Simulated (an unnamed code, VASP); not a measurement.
## CaO in VASP and in the unnamed code

File INCAR:

```
PREC = Accurate
ENCUT = 600
EDIFF = 1E-6
ISMEAR = 0
SIGMA = 0.02
LREAL = False
LASPH = True
NELM = 120
ALGO = Normal
ISIF = 2
LWAVE = False
LCHARG = True
GGA = PE
LELF = True
LVHAR = True
NBANDS = 15
GGA_COMPAT = False
```

File KPOINTS:

```
regular mesh
0
Gamma
  8 8 8
```

Contents of POSCAR:

```
CaO
1.0
    0.0000000000      2.3910002179      2.3910002179
    2.3910002179      0.0000000000      2.3910002179
    2.3910002179      2.3910002179      0.0000000000
Ca O
1 1
Direct
    0.0000000000      0.0000000000      0.0000000000
    0.5000000000      0.5000000000      0.5000000000
```

Input for the unnamed code:

```yaml
crystal:
  lattice:
    - [0.0, 2.3910002179, 2.3910002179]
    - [2.3910002179, 0.0, 2.3910002179]
    - [2.3910002179, 2.3910002179, 0.0]
  atoms:
    - { symbol: Ca, position: [0.0, 0.0, 0.0] }
    - { symbol: O, position: [0.5, 0.5, 0.5] }
basis:
  ecutwfc: 420
kpoints:
  mp_grid: { grid: [8, 8, 8] }
hamiltonian:
  xc: pbe
scf:
  occupations: { method: gaussian, width: 0.02 }
output:
  forces: true
  stress: true
  eigenvalues: true
```

Alike in both runs: task single point; functional PBE; k mesh 8 × 8 × 8; occupations gaussian, width 0.02 eV; no spin polarisation.

|  | VASP | unnamed code |
| --- | --- | --- |
| version | VASP 6.6.1 | unnamed code |
| potentials or method | VASP PAW PBE potentials, release 64 (Ca_sv, O) | scalar-relativistic, plane waves, PAW |
| plane-wave cutoff (eV) | 600 | 420 |
| valence electrons in the cell | 16 | 16 |

|  | VASP | unnamed code | unnamed code less VASP |
| --- | --- | --- | --- |
| gap on the k mesh at the Fermi level (eV) | 3.63 | 3.65 | +0.019 |
| least direct gap on the mesh (eV) | 4.00 | 4.02 | +0.018 |
| pressure (GPa) | 3.9 | 3.4 | -0.51 |

Cost of the runs:

|  | VASP | unnamed code |
| --- | --- | --- |
| wall time | not given | 0.63 s |
| run on | 1 core | 1 thread |
| processor | Intel Xeon (Emerald Rapids) | Intel Xeon at 2.3 GHz |
| launch command | `mpirun -np 1 vasp_std > vasp.out` | `dft run input.yaml --threads 1 --pin off --max-ram 3072MiB --backend cpu --events-out ev --progress --plain --runs-dir out` |

Each time is that of a single run on a host shared with other jobs, which can slow it. A run may also have computed things that aren't shown. The unnamed code was a development build. These times show the scale of the cost.
